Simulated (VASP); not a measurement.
# ZrSi7 (P4/mmm) in VASP: single point with PBE

Aim: the single point of ZrSi7 with PBE.

Program: VASP 6.6.1. These are calculated values, not measurements. Logs are shortened: lines on timing, memory, paths and dates and some standing lists are left out, and cuts for length are marked.

## Step 1: The cell of the first run

Symmetry: P4/mmm, No. 123, tetragonal system. Conventional cell: a = 3.773 Å, b = 3.773 Å, c = 8.567 Å, α = 90.00°, β = 90.00°, γ = 90.00°. Within 3.5 Å of Zr (site symmetry 4/mmm) lie 12 Si at 2.67 to 2.92 Å. Si (site symmetry 4/mmm) has 4 Zr at 2.67 Å and 8 Si at 2.92 Å within 3.5 Å. Si (site symmetry 2mm) has 10 Si at 2.67 to 2.92 Å and 2 Zr at 2.92 Å within 3.5 Å. Si (site symmetry 4/mmm) has 12 Si at 2.67 to 2.79 Å within 3.5 Å. Si (site symmetry 4/mmm) has 12 Si at 2.67 to 2.79 Å within 3.5 Å.

## Step 2: Single point, PBE

INCAR reads:

```
SYSTEM = ZrSi7
PREC     = Accurate       ! precision mode
ENCUT    = 500            ! plane-wave cutoff, eV
EDIFF    = 1E-6           ! SCF threshold, eV
ISMEAR   = 0              ! smearing method
SIGMA    = 0.1            ! smearing width, eV
LREAL    = .FALSE.        ! projectors in reciprocal space
LASPH    = .TRUE.         ! aspherical terms in the spheres
NELM     = 120            ! most SCF steps
ALGO     = Normal         ! electronic algorithm
ISIF     = 2              ! what is computed and relaxed
LWAVE    = .FALSE.        ! write WAVECAR
LCHARG   = .FALSE.        ! write CHGCAR
GGA      = PE             ! functional
NBANDS   = 30             ! bands
GGA_COMPAT= .FALSE.
```

KPOINTS reads:

```
regular mesh
0
G
  4 4 2
  0 0 0
```

POSCAR reads:

```
ZrSi7
1.0
    3.7731524784      0.0000000000      0.0000000000
    0.0000000000      3.7731524784      0.0000000000
    0.0000000000      0.0000000000      8.5671824816
Zr Si
1 7
Direct
    0.0000000000      0.0000000000      0.0000000000
    0.5000000000      0.5000000000      0.0000000000
    0.0000000000      0.5000000000      0.2596073210
    0.5000000000      0.0000000000      0.2596073210
    0.0000000000      0.5000000000      0.7403926790
    0.5000000000      0.0000000000      0.7403926790
    0.0000000000      0.0000000000      0.5000000000
    0.5000000000      0.5000000000      0.5000000000
```

Potentials or basis: VASP PAW PBE potentials, release 64 (Zr_sv, Si).

Command:

```bash
$ cat potpaw_PBE.64/Zr_sv/POTCAR potpaw_PBE.64/Si/POTCAR > POTCAR
$ mpirun -np 1 vasp_std > vasp.out
```

OUTCAR:

```text
SYSTEM = ZrSi7
   PREC = Accurate
   ENCUT = 500
   EDIFF = 1E-6
   ISMEAR = 0
   LREAL = .FALSE.
   LASPH = .TRUE.
   NELM = 120
   ISIF = 2
   GGA = PE

 ion  position               nearest neighbor table
   1  0.000  0.000  0.000-   2 2.67   2 2.67   2 2.67   2 2.67   6 2.92   3 2.92   3 2.92   5 2.92
                             4 2.92   4 2.92   6 2.92   5 2.92
   2  0.500  0.500  0.000-   1 2.67   1 2.67   1 2.67   1 2.67   6 2.92   3 2.92   4 2.92   6 2.92
                             4 2.92   3 2.92   5 2.92   5 2.92
   3  0.000  0.500  0.260-   4 2.67   4 2.67   4 2.67   4 2.67   7 2.79   8 2.79   8 2.79   7 2.79
                             2 2.92   1 2.92   2 2.92   1 2.92
   4  0.500  0.000  0.260-   3 2.67   3 2.67   3 2.67   3 2.67   8 2.79   8 2.79   7 2.79   7 2.79
                             1 2.92   2 2.92   2 2.92   1 2.92
   5  0.000  0.500  0.740-   6 2.67   6 2.67   6 2.67   6 2.67   7 2.79   8 2.79   8 2.79   7 2.79
                             2 2.92   1 2.92   2 2.92   1 2.92
   6  0.500  0.000  0.740-   5 2.67   5 2.67   5 2.67   5 2.67   8 2.79   8 2.79   7 2.79   7 2.79
                             1 2.92   2 2.92   2 2.92   1 2.92
   7  0.000  0.000  0.500-   8 2.67   8 2.67   8 2.67   8 2.67   3 2.79   3 2.79   5 2.79   4 2.79
                             4 2.79   6 2.79   5 2.79   6 2.79
   8  0.500  0.500  0.500-   7 2.67   7 2.67   7 2.67   7 2.67   3 2.79   4 2.79   6 2.79   4 2.79
                             3 2.79   5 2.79   5 2.79   6 2.79

  LATTYP: Found a simple tetragonal cell.
 ALAT       =     3.7731524784
 C/A-ratio  =     2.2705635488

  Lattice vectors:

 A1 = (   3.7731524784,   0.0000000000,   0.0000000000)
 A2 = (   0.0000000000,   3.7731524784,   0.0000000000)
 A3 = (   0.0000000000,   0.0000000000,   8.5671824816)

Analysis of symmetry for initial positions (statically):
=====================================================================
 Subroutine PRICEL returns:
 Original cell was already a primitive cell.

 Routine SETGRP: Setting up the symmetry group for a
 simple tetragonal supercell.

 Subroutine GETGRP returns: Found 16 space group operations
 (whereof 16 operations were pure point group operations)
 out of a pool of 16 trial point group operations.

The static configuration has the point symmetry D_4h.

Analysis of symmetry for dynamics (positions and initial velocities):
=====================================================================
 Subroutine PRICEL returns:
 Original cell was already a primitive cell.

 Routine SETGRP: Setting up the symmetry group for a
 simple tetragonal supercell.

 Subroutine GETGRP returns: Found 16 space group operations
 (whereof 16 operations were pure point group operations)
 out of a pool of 16 trial point group operations.

The dynamic configuration has the point symmetry D_4h.

 Subroutine INISYM returns: Found 16 space group operations
 (whereof 16 operations are pure point group operations),
 and found     1 'primitive' translations

----------------------------------------------------------------------------------------

                                     Primitive cell

  volume of cell :     121.9682

  direct lattice vectors                    reciprocal lattice vectors
     3.773152478  0.000000000  0.000000000     0.265030371  0.000000000  0.000000000
     0.000000000  3.773152478  0.000000000     0.000000000  0.265030371  0.000000000
     0.000000000  0.000000000  8.567182482     0.000000000  0.000000000  0.116724489

  length of vectors
     3.773152478  3.773152478  8.567182482     0.265030371  0.265030371  0.116724489

  position of ions in fractional coordinates (direct lattice)
     0.000000000  0.000000000  0.000000000
     0.500000000  0.500000000  0.000000000
     0.000000000  0.500000000  0.259607321
     0.500000000  0.000000000  0.259607321
     0.000000000  0.500000000  0.740392679
     0.500000000  0.000000000  0.740392679
     0.000000000  0.000000000  0.500000000
     0.500000000  0.500000000  0.500000000

  ion indices of the primitive-cell ions
   primitive index   ion index
                 1           1
                 2           2
                 3           3
                 4           4
                 5           5
                 6           6
                 7           7
                 8           8

----------------------------------------------------------------------------------------

 KPOINTS: regular mesh

Automatic generation of k-mesh.
 Grid dimensions read from file:
 generate k-points for:    4    4    2

 Generating k-lattice:

  Cartesian coordinates                     Fractional coordinates (reciprocal lattice)
     0.066257593  0.000000000  0.000000000     0.250000000  0.000000000  0.000000000
     0.000000000  0.066257593  0.000000000     0.000000000  0.250000000  0.000000000
     0.000000000  0.000000000  0.058362245     0.000000000  0.000000000  0.500000000

  Length of vectors
     0.066257593  0.066257593  0.058362245

  Shift w.r.t. Gamma in fractional coordinates (k-lattice)
     0.000000000  0.000000000  0.000000000

 Subroutine IBZKPT returns following result:
 ===========================================

 Found     12 irreducible k-points:

 Following reciprocal coordinates:
            Coordinates               Weight
  0.000000  0.000000  0.000000      1.000000
  0.250000  0.000000  0.000000      4.000000
  0.500000  0.000000  0.000000      2.000000
  0.250000  0.250000  0.000000      4.000000
  0.500000  0.250000  0.000000      4.000000
  0.500000  0.500000  0.000000      1.000000
  0.000000  0.000000  0.500000      1.000000
  0.250000  0.000000  0.500000      4.000000
  0.500000  0.000000  0.500000      2.000000
  0.250000  0.250000  0.500000      4.000000
  0.500000  0.250000  0.500000      4.000000
  0.500000  0.500000  0.500000      1.000000
   k-points           NKPTS =     12   k-points in BZ     NKDIM =     12   number of bands    NBANDS=     30
   number of dos      NEDOS =    301   number of ions     NIONS =      8
   total plane-waves  NPLWV =  50176
   dimension x,y,z NGX =    28 NGY =   28 NGZ =   64
   dimension x,y,z NGXF=    56 NGYF=   56 NGZF=  128
   ions per type =               1   7
   NGX,Y,Z   is equivalent  to a cutoff of  12.34, 12.34, 12.42 a.u.
   NGXF,Y,Z  is equivalent  to a cutoff of  24.67, 24.67, 24.84 a.u.
 SYSTEM =  ZrSi7
   PREC   = accura    normal or accurate (medium, high low for compatibility)
   ISTART =      0    job   : 0-new  1-cont  2-samecut
   ICHARG =      2    charge: 1-file 2-atom 10-const
   ISPIN  =      1    spin polarized calculation?
   LNONCOLLINEAR =      F non collinear calculations
   LSORBIT =      F    spin-orbit coupling
   LASPH  =      T    aspherical Exc in radial PAW
   ENCUT  =  500.0 eV  36.75 Ry    6.06 a.u.   6.88  6.88 15.62*2*pi/ulx,y,z
   NELM   =    120;   NELMIN=  2; NELMDL= -5     # of ELM steps
   EDIFF  = 0.1E-05   stopping-criterion for ELM
   LREAL  =      F    real-space projection
   EDIFFG = 0.1E-04   stopping-criterion for IOM
   NSW    =      0    number of steps for IOM
   IBRION =     -1    ionic relax: 0-MD 1-quasi-New 2-CG
   NFREE  =      0    steps in history (QN), initial steepest desc. (CG)
   ISIF   =      2    stress and relaxation
   ISYM   =      2    0-nonsym 1-usesym 2-fastsym
   POTIM  = 0.5000    time-step for ionic-motion
   TEBEG  =    0.0;   TEEND  =   0.0 temperature during run
   PSTRESS=    0.0 pullay stress
   NELECT =      40.0000    total number of electrons
   NUPDOWN=      -1.0000    fix difference up-down
   EMIN   =  10.00;   EMAX   =-10.00  energy-range for DOS
   EFERMI =   0.00;   METHOD = LEGACY
   ISMEAR =     0;   SIGMA  =   0.10  broadening in eV -4-tet -1-fermi 0-gaus
   EFERMI_NEDOS =   21; number of points for ismear=-14 and -15
   IALGO  =     38    algorithm
   IMIX   =      4    mixing-type and parameters
     AMIX     =   0.40;   BMIX     =  1.00
     AMIX_MAG =   1.60;   BMIX_MAG =  1.00
  volume/ion in A,a.u.               =      15.25       102.89
  Fermi-wavevector in a.u.,A,eV,Ry     =   1.128962  2.133428 17.341370  1.274555
  Thomas-Fermi vector in A             =   2.265654
   LORBIT       =      0    0 simple, 1 ext, 2 COOP (PROOUT), +10 PAW based schemes
   GGA     = PE    functional components
   LHFCALC =     F    Hartree Fock is set to
   AEXX    =    0.0000 exact exchange contribution
   IVDW    =     0    specifies the selected vdW correction
   LEPSILON=     F    determine dielectric tensor
   LRPA    =     F    only Hartree local field effects (RPA)
 non-spin polarized calculation
 Gauss-broadening in eV      SIGMA  =   0.10
  energy-cutoff  :      500.00
  volume of cell :      121.97
 maximum number of plane-waves:      3110
 NGX is ok and might be reduce to    28

 number of electron      40.0000006 magnetization

 Free energy of the ion-electron system (eV)
  ---------------------------------------------------
  ext. energy  EPLUGINS =         0.00000000
  ---------------------------------------------------
  free energy    TOTEN  =       -45.36415265 eV

  energy without entropy =      -45.34061066  energy(sigma->0) =      -45.35238165

 E-fermi :   9.9426     XC(G=0): -11.2664

 val. band max:        9.9192931987   @ k =   0.2500   0.2500   0.0000
 cond. band min:       9.9923825482   @ k =   0.2500   0.0000   0.0000
 fundamental gap:      0.0730893495
 Fermi energy:         9.9426489228

 k-point     1 :       0.0000    0.0000    0.0000
  band No.  band energies     occupation
      1     -38.6809      2.00000
      2     -16.8029      2.00000
      3     -16.7942      2.00000
      4     -16.7942      2.00000
      5      -3.6184      2.00000
      6      -1.5808      2.00000
[... 22 lines left out ...]
     29      13.6536      0.00000
     30      13.6568      0.00000
[... 332 lines left out ...]
  band No.  band energies     occupation
      1     -38.6664      2.00000
      2     -16.9236      2.00000
      3     -16.9236      2.00000
      4     -16.7648      2.00000
      5       1.1769      2.00000
      6       1.3953      2.00000
[... 22 lines left out ...]
     29      15.4204      0.00000
     30      17.0004      0.00000

------------------------ aborting loop because EDIFF is reached ----------------------------------------

  FORCE on cell =-STRESS in cart. coord.  units (eV):
  Direction    XX          YY          ZZ          XY          YZ          ZX
  --------------------------------------------------------------------------------------
  -------------------------------------------------------------------------------------
  Total        0.1444660      0.1444660      0.3959811      0.0000000      0.0000000      0.0000000
  in kB        1.8977084      1.8977084      5.2016162      0.0000000      0.0000000      0.0000000
  external PRESSURE =       2.9990110 kB  Pullay stress =       0.0000000 kB

 VOLUME and BASIS-vectors are now :
 -----------------------------------------------------------------------------
  energy-cutoff  :      500.00
  volume of cell :      121.97
      direct lattice vectors                 reciprocal lattice vectors
     3.773152478  0.000000000  0.000000000     0.265030371  0.000000000  0.000000000
     0.000000000  3.773152478  0.000000000     0.000000000  0.265030371  0.000000000
     0.000000000  0.000000000  8.567182482     0.000000000  0.000000000  0.116724489

 POSITION                                       TOTAL-FORCE (eV/Angst)
 -----------------------------------------------------------------------------------
      0.00000      0.00000      0.00000         0.000000      0.000000      0.000000
      1.88658      1.88658      0.00000         0.000000      0.000000      0.000000
      0.00000      1.88658      2.22410         0.000000      0.000000      0.001855
      1.88658      0.00000      2.22410         0.000000     -0.000000      0.001855
      0.00000      1.88658      6.34308        -0.000000     -0.000000     -0.001855
      1.88658      0.00000      6.34308         0.000000     -0.000000     -0.001855
      0.00000      0.00000      4.28359         0.000000      0.000000      0.000000
      1.88658      1.88658      4.28359         0.000000      0.000000      0.000000
 -----------------------------------------------------------------------------------
    total drift:                               -0.000000     -0.000000     -0.000000

  FREE ENERGIE OF THE ION-ELECTRON SYSTEM (eV)
  ---------------------------------------------------
  free  energy   TOTEN  =       -45.3641526463 eV

  energy  without entropy=      -45.3406106615  energy(sigma->0) =      -45.35238165
```

Wall time 56 s (1 thread of Intel Xeon (Emerald Rapids), shared host); peak memory 0.22 GiB.

What came out:

| Quantity | Value |
| --- | --- |
| Free energy | -45.3642 eV |
| Pressure | 0.3 GPa |
| Band gap on the k mesh | zero (bands 20 and 21 overlap by 0.18 eV) |

Stress tensor (GPa, compression positive):
```
0.19 0.00 0.00
0.00 0.19 0.00
0.00 0.00 0.52
```

Levels at points of the mesh, in eV from the Fermi level:
```
           k point  band 16  band 17  band 18  band 19  band 20  band 21  band 22  band 23  band 24  band 25
(0.00, 0.00, 0.00)    -2.11    -1.83    -0.94    -0.94    -0.08     0.71     0.77     1.58     1.58     2.54
(0.50, 0.00, 0.00)    -1.65    -1.21    -1.14    -0.43    -0.28    -0.13     0.86     1.68     1.91     2.37
(0.50, 0.50, 0.00)    -3.79    -2.08    -2.08    -1.56    -1.12    -0.09    -0.09     1.40     2.46     3.01
(0.00, 0.00, 0.50)    -2.74    -1.09    -1.09    -1.06    -0.19     0.11     0.77     0.86     0.99     0.99
(0.50, 0.00, 0.50)    -1.17    -0.59    -0.53    -0.27    -0.08    -0.03     0.42     0.93     1.63     1.70
(0.50, 0.50, 0.50)    -4.21    -2.85    -2.85    -2.78    -0.20     1.54     1.54     2.39     2.46     2.79
```

Caveat: the k points lie up to 0.42 Å⁻¹ apart.

The gap in the log of VASP goes by the Fermi energy; the results here count the filled bands.